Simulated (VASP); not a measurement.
# Be (P6_3/mmc) in VASP: notebook

Be is run at these levels: PBEsol; tasks: single point.

All numbers are computed with VASP 6.6.1; they aren't measurements. Logs are shortened: lines on timing, memory, paths and dates and some standing lists are left out, and cuts for length are marked.

## (1) The cell of the first run

Symmetry: P6_3/mmc, No. 194, hexagonal system. The conventional cell has a = 2.178 Å, b = 2.178 Å, c = 3.445 Å, α = 90.00°, β = 90.00°, γ = 120.00°. Within 2.8 Å of Be (site symmetry -6m2) lie 12 Be at 2.13 to 2.18 Å.

## (2) Single point, PBEsol

Input file INCAR:

```
SYSTEM = Be
PREC = Accurate ; ENCUT = 520
EDIFF = 1E-6 ; ISMEAR = -1
SIGMA = 0.1 ; LREAL = .False.
LASPH = .True. ; NELM = 100
ALGO = Normal ; ISIF = 2
LWAVE = .False. ; LCHARG = .False.
GGA = PS ; NBANDS = 9
```

Input file KPOINTS:

```
regular mesh
0
Gamma
  24 24 14
  0 0 0
```

Input file POSCAR:

```
Be
1.0
    2.1777539202      0.0000000000      0.0000000000
   -1.0888769601      1.8859902180      0.0000000000
    0.0000000000      0.0000000000      3.4454365512
Be
2
Direct
    0.3333333333      0.6666666667      0.2500000000
    0.6666666667      0.3333333333      0.7500000000
```

Potentials or basis: VASP PAW PBE potentials, release 64 (Be).

Started as:

```sh
$ cat potpaw_PBE.64/Be/POTCAR > POTCAR
$ mpirun -np 1 vasp_std > vasp.out
```

OUTCAR:

```text
SYSTEM = Be
   PREC = Accurate
   ENCUT = 520
   EDIFF = 1E-6
   ISMEAR = -1
   LREAL = .False.
   LASPH = .True.
   NELM = 100
   ISIF = 2
   GGA = PS

 ion  position               nearest neighbor table
   1  0.333  0.667  0.250-   2 2.13   2 2.13   2 2.13   2 2.13   2 2.13   2 2.13
   2  0.667  0.333  0.750-   1 2.13   1 2.13   1 2.13   1 2.13   1 2.13   1 2.13

  LATTYP: Found a hexagonal cell.
 ALAT       =     2.1777539202
 C/A-ratio  =     1.5821055443

  Lattice vectors:

 A1 = (   2.1777539202,   0.0000000000,   0.0000000000)
 A2 = (  -1.0888769601,   1.8859902180,   0.0000000000)
 A3 = (   0.0000000000,   0.0000000000,   3.4454365512)

Analysis of symmetry for initial positions (statically):
=====================================================================
 Subroutine PRICEL returns:
 Original cell was already a primitive cell.

 Routine SETGRP: Setting up the symmetry group for a
 hexagonal supercell.

 Subroutine GETGRP returns: Found 24 space group operations
 (whereof 12 operations were pure point group operations)
 out of a pool of 24 trial point group operations.

The static configuration has the point symmetry D_3d.
 The point group associated with its full space group is D_6h.

Analysis of symmetry for dynamics (positions and initial velocities):
=====================================================================
 Subroutine PRICEL returns:
 Original cell was already a primitive cell.

 Routine SETGRP: Setting up the symmetry group for a
 hexagonal supercell.

 Subroutine GETGRP returns: Found 24 space group operations
 (whereof 12 operations were pure point group operations)
 out of a pool of 24 trial point group operations.

The dynamic configuration has the point symmetry D_3d.
 The point group associated with its full space group is D_6h.

 Subroutine INISYM returns: Found 24 space group operations
 (whereof 12 operations are pure point group operations),
 and found     1 'primitive' translations

----------------------------------------------------------------------------------------

                                     Primitive cell

  volume of cell :      14.1512

  direct lattice vectors                    reciprocal lattice vectors
     2.177753920  0.000000000  0.000000000     0.459188704  0.265112722  0.000000000
    -1.088876960  1.885990218  0.000000000     0.000000000  0.530225444  0.000000000
     0.000000000  0.000000000  3.445436551     0.000000000  0.000000000  0.290238983

  length of vectors
     2.177753920  2.177753920  3.445436551     0.530225444  0.530225444  0.290238983

  position of ions in fractional coordinates (direct lattice)
     0.333333333  0.666666667  0.250000000
     0.666666667  0.333333333  0.750000000

  ion indices of the primitive-cell ions
   primitive index   ion index
                 1           1
                 2           2

----------------------------------------------------------------------------------------

 KPOINTS: regular mesh

Automatic generation of k-mesh.
 Grid dimensions read from file:
 generate k-points for:   24   24   14

 Generating k-lattice:

  Cartesian coordinates                     Fractional coordinates (reciprocal lattice)
     0.019132863  0.011046363  0.000000000     0.041666667  0.000000000  0.000000000
     0.000000000  0.022092727  0.000000000     0.000000000  0.041666667  0.000000000
     0.000000000  0.000000000  0.020731356     0.000000000  0.000000000  0.071428571

  Length of vectors
     0.022092727  0.022092727  0.020731356

  Shift w.r.t. Gamma in fractional coordinates (k-lattice)
     0.000000000  0.000000000  0.000000000

 Subroutine IBZKPT returns following result:
 ===========================================

 Found    488 irreducible k-points:

 Following reciprocal coordinates:
            Coordinates               Weight
  0.000000  0.000000  0.000000      1.000000
  0.041667 -0.000000  0.000000      6.000000
  0.083333 -0.000000  0.000000      6.000000
  0.125000 -0.000000  0.000000      6.000000
  0.166667 -0.000000  0.000000      6.000000
  0.208333 -0.000000  0.000000      6.000000
[... 16 lines left out ...]
  0.416667  0.041667  0.000000     12.000000
  0.458333  0.041667  0.000000     12.000000
 [... further k-points ...]
   k-points           NKPTS =    488   k-points in BZ     NKDIM =    488   number of bands    NBANDS=      9
   number of dos      NEDOS =    301   number of ions     NIONS =      2
   total plane-waves  NPLWV =   7168
   dimension x,y,z NGX =    16 NGY =   16 NGZ =   28
   dimension x,y,z NGXF=    32 NGYF=   32 NGZF=   56
   ions per type =               2
   NGX,Y,Z   is equivalent  to a cutoff of  12.21, 12.21, 13.51 a.u.
   NGXF,Y,Z  is equivalent  to a cutoff of  24.43, 24.43, 27.02 a.u.
 SYSTEM =  Be
   PREC   = accura    normal or accurate (medium, high low for compatibility)
   ISTART =      0    job   : 0-new  1-cont  2-samecut
   ICHARG =      2    charge: 1-file 2-atom 10-const
   ISPIN  =      1    spin polarized calculation?
   LNONCOLLINEAR =      F non collinear calculations
   LSORBIT =      F    spin-orbit coupling
   LASPH  =      T    aspherical Exc in radial PAW
   ENCUT  =  520.0 eV  38.22 Ry    6.18 a.u.   4.05  4.05  6.41*2*pi/ulx,y,z
   NELM   =    100;   NELMIN=  2; NELMDL= -5     # of ELM steps
   EDIFF  = 0.1E-05   stopping-criterion for ELM
   LREAL  =      F    real-space projection
   EDIFFG = 0.1E-04   stopping-criterion for IOM
   NSW    =      0    number of steps for IOM
   IBRION =     -1    ionic relax: 0-MD 1-quasi-New 2-CG
   NFREE  =      0    steps in history (QN), initial steepest desc. (CG)
   ISIF   =      2    stress and relaxation
   ISYM   =      2    0-nonsym 1-usesym 2-fastsym
   POTIM  = 0.5000    time-step for ionic-motion
   TEBEG  =    0.0;   TEEND  =   0.0 temperature during run
   PSTRESS=    0.0 pullay stress
   NELECT =       4.0000    total number of electrons
   NUPDOWN=      -1.0000    fix difference up-down
   EMIN   =  10.00;   EMAX   =-10.00  energy-range for DOS
   EFERMI =   0.00;   METHOD = LEGACY
   ISMEAR =    -1;   SIGMA  =   0.10  broadening in eV -4-tet -1-fermi 0-gaus
   EFERMI_NEDOS =   21; number of points for ismear=-14 and -15
   IALGO  =     38    algorithm
   IMIX   =      4    mixing-type and parameters
     AMIX     =   0.40;   BMIX     =  1.00
     AMIX_MAG =   1.60;   BMIX_MAG =  1.00
  volume/ion in A,a.u.               =       7.08        47.75
  Fermi-wavevector in a.u.,A,eV,Ry     =   1.074395  2.030312 15.705541  1.154325
  Thomas-Fermi vector in A             =   2.210222
   LORBIT       =      0    0 simple, 1 ext, 2 COOP (PROOUT), +10 PAW based schemes
   GGA     = PS    functional components
   LHFCALC =     F    Hartree Fock is set to
   AEXX    =    0.0000 exact exchange contribution
   IVDW    =     0    specifies the selected vdW correction
   LEPSILON=     F    determine dielectric tensor
   LRPA    =     F    only Hartree local field effects (RPA)
 non-spin polarized calculation
  energy-cutoff  :      520.00
  volume of cell :       14.15
 maximum number of plane-waves:       390
   NGX =  9   NGY =  9   NGZ = 13

 number of electron       4.0000000 magnetization

 Free energy of the ion-electron system (eV)
  ---------------------------------------------------
  ext. energy  EPLUGINS =         0.00000000
  ---------------------------------------------------
  free energy    TOTEN  =        -7.92711733 eV

  energy without entropy =       -7.92177441  energy(sigma->0) =       -7.92444587

 E-fermi :   7.9397     XC(G=0): -10.9783

 val. band max:        7.9323310903   @ k =   0.2917   0.2917   0.0714
 cond. band min:       7.9430960082   @ k =   0.2917   0.2917   0.0000
 fundamental gap:      0.0107649179
 Fermi energy:         7.9397062394

 k-point     1 :       0.0000    0.0000    0.0000
  band No.  band energies     occupation
      1      -3.9980      2.00000
      2       3.0339      2.00000
      3       9.4033      0.00000
      4      25.4995      0.00000
      5      25.4995      0.00000
      6      28.5474      0.00000
      7      28.5474      0.00000
      8      30.7227      0.00000
      9      37.0398      0.00000

 k-point     2 :       0.0417   -0.0000    0.0000
  band No.  band energies     occupation
      1      -3.9462      2.00000
      2       3.1048      2.00000
      3       9.4132      0.00000
      4      25.0291      0.00000
      5      25.1186      0.00000
      6      28.5658      0.00000
      7      28.7723      0.00000
      8      30.6274      0.00000
      9      36.0655      0.00000

 k-point     3 :       0.0833   -0.0000    0.0000
  band No.  band energies     occupation
      1      -3.7908      2.00000
      2       3.3176      2.00000
      3       9.4411      0.00000
      4      23.7996      0.00000
      5      24.2718      0.00000
      6      28.5875      0.00000
      7      29.1219      0.00000
      8      30.3087      0.00000
      9      34.4486      0.00000

 k-point     4 :       0.1250   -0.0000    0.0000
  band No.  band energies     occupation
      1      -3.5315      2.00000
      2       3.6718      2.00000
      3       9.4804      0.00000
      4      22.1475      0.00000
      5      23.2913      0.00000
      6      28.5500      0.00000
      7      29.2396      0.00000
      8      29.6720      0.00000
      9      32.6423      0.00000
[... 205 lines left out ...]
 k-point    22 :       0.3750    0.0417    0.0000
  band No.  band energies     occupation
      1       0.6813      2.00000
      2       6.9745      1.99987
      3       9.3455      0.00000
      4      14.8152      0.00000
      5      18.0128      0.00000
      6      18.1996      0.00000
      7      21.3245      0.00000
      8      26.6872      0.00000
      9      30.0368      0.00000

 k-point    23 :       0.4167    0.0417    0.0000
  band No.  band energies     occupation
      1       1.6217      2.00000
      2       5.8541      2.00000
      3      10.6088      0.00000
      4      15.0708      0.00000
      5      16.4424      0.00000
      6      17.4903      0.00000
      7      20.5272      0.00000
      8      26.4776      0.00000
      9      30.0719      0.00000

 k-point    24 :       0.4583    0.0417    0.0000
  band No.  band energies     occupation
      1       2.4216      2.00000
      2       4.9423      2.00000
      3      11.6940      0.00000
      4      15.1071      0.00000
      5      15.3691      0.00000
      6      17.0893      0.00000
      7      20.1157      0.00000
      8      26.3711      0.00000
      9      30.0922      0.00000

 [... further k-points ...]

------------------------ aborting loop because EDIFF is reached ----------------------------------------

  FORCE on cell =-STRESS in cart. coord.  units (eV):
  Direction    XX          YY          ZZ          XY          YZ          ZX
  --------------------------------------------------------------------------------------
  -------------------------------------------------------------------------------------
  Total        1.3662748      1.3662748      1.3729038      0.0000000     -0.0000000      0.0000000
  in kB      154.6878322    154.6878321    155.4383610      0.0000000     -0.0000000      0.0000000
  external PRESSURE =     154.9380084 kB  Pullay stress =       0.0000000 kB

 VOLUME and BASIS-vectors are now :
 -----------------------------------------------------------------------------
  energy-cutoff  :      520.00
  volume of cell :       14.15
      direct lattice vectors                 reciprocal lattice vectors
     2.177753920  0.000000000  0.000000000     0.459188704  0.265112722  0.000000000
    -1.088876960  1.885990218  0.000000000     0.000000000  0.530225444  0.000000000
     0.000000000  0.000000000  3.445436551     0.000000000  0.000000000  0.290238983

 POSITION                                       TOTAL-FORCE (eV/Angst)
 -----------------------------------------------------------------------------------
     -0.00000      1.25733      0.86136        -0.000000      0.000000      0.000000
      1.08888      0.62866      2.58408         0.000000     -0.000000      0.000000
 -----------------------------------------------------------------------------------
    total drift:                                0.000000     -0.000000      0.000000

  FREE ENERGIE OF THE ION-ELECTRON SYSTEM (eV)
  ---------------------------------------------------
  free  energy   TOTEN  =        -7.9271173297 eV

  energy  without entropy=       -7.9217744070  energy(sigma->0) =       -7.92444587
```

It took 16 s on 1 thread of Intel Xeon 6975P-C (Granite Rapids), shared host; peak memory 0.15 GiB.

What came out:

```
Free energy            : -7.9271 eV
Pressure               : 15.5 GPa
Band gap on the k mesh : zero (bands 2 and 3 overlap by 2.20 eV)
```

Stress tensor (GPa, compression positive):
```
15.47  0.00  0.00
 0.00 15.47  0.00
 0.00  0.00 15.54
```

Levels at points of the mesh, in eV from the Fermi level:
```
           k point  band 1  band 2  band 3  band 4  band 5  band 6  band 7
(0.00, 0.00, 0.00)  -11.94   -4.91    1.46   17.56   17.56   20.61   20.61
(0.50, 0.00, 0.00)   -5.42   -3.20    3.91    6.89    7.49   10.30   11.06
(0.00, 0.00, 0.50)   -9.71   -9.71   11.53   11.53   19.35   19.35   19.35
(0.50, 0.00, 0.50)   -3.96   -3.96    1.98    1.98   13.12   13.12   16.73
```

Caveat: the cell stands under pressure; the PAW data sets were made with another functional, which shifts forces and pressure a little.

(Part 1 of 2 ends here.)

The gap in the log of VASP goes by the Fermi energy; the results here count the filled bands.